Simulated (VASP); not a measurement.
Write the native input for VASP 6.6.1 that does the following.

```yaml
Task: relaxation of cell and atoms
Functional: PBEsol
Dispersion: D3(BJ)
Potentials_or_basis: VASP PAW PBE potentials, release 64 (Br)
Cutoff: 600 eV
k_mesh: 13 × 13 × 13
Occupations: fermi-dirac, width 0.05 eV
Spin: no spin polarisation
Dipole_correction: no
Further_INCAR_settings: ALGO = Normal; EDIFF = 1e-06; IBRION = 2; EDIFFG = -0.01; NSW = 60; ISIF = 3
```

The structure of Br lies in POSCAR:

```
Br
1.0
   -1.2867684050      1.7199972000      3.5779911600
    1.2867684050     -1.7199972000      3.5779911600
    1.2867684050      1.7199972000     -3.5779911600
Br
1
Direct
    0.0000000000      0.0000000000      0.0000000000
```

The input as run:

INCAR

```
  PREC = Accurate
  ENCUT = 600
  EDIFF = 1E-6
  ISMEAR = -1
  SIGMA = 0.05
  LREAL = F
  LASPH = T
  NELM = 80
  ALGO = Normal
  ISIF = 3
  LWAVE = F
  LCHARG = F
  GGA = PS
  IVDW = 12
  IBRION = 2
  NSW = 60
  EDIFFG = -0.01
```

KPOINTS

```
Automatic mesh
0
Gamma
  13 13 13
```

Potentials or basis: VASP PAW PBE potentials, release 64 (Br).

Command:

```bash
$ cat potpaw_PBE.64/Br/POTCAR > POTCAR
$ mpirun -np 1 vasp_std > vasp.out
```

It gave:

```json
{"Relaxed volume": "27.71 Å³/atom", "Relaxed cell": "a = 3.908 Å, b = 3.908 Å, c = 3.908 Å, α = 142.07°, β = 130.06°, γ = 64.39°", "Space group after relaxing (to 0.1 Å)": "Immm (No. 71)", "Energy gained by relaxing": "20.8 meV/atom", "Ionic steps": "15", "Pressure after relaxing": "0.0 GPa", "Band gap on the k mesh": "zero (an odd number of electrons rules out a gap without spin polarisation)", "Dispersion energy per atom": "-0.222 eV"}
```

Caveat: the PAW data sets were made with another functional, which shifts forces and pressure a little; an odd number of electrons without spin polarisation forces a metal; a magnetic or distorted state may lie lower.

It took 6 min on 1 thread of Intel(R) Xeon(R) 6975P-C (Granite Rapids), on a shared host, peak memory 0.28 GiB.
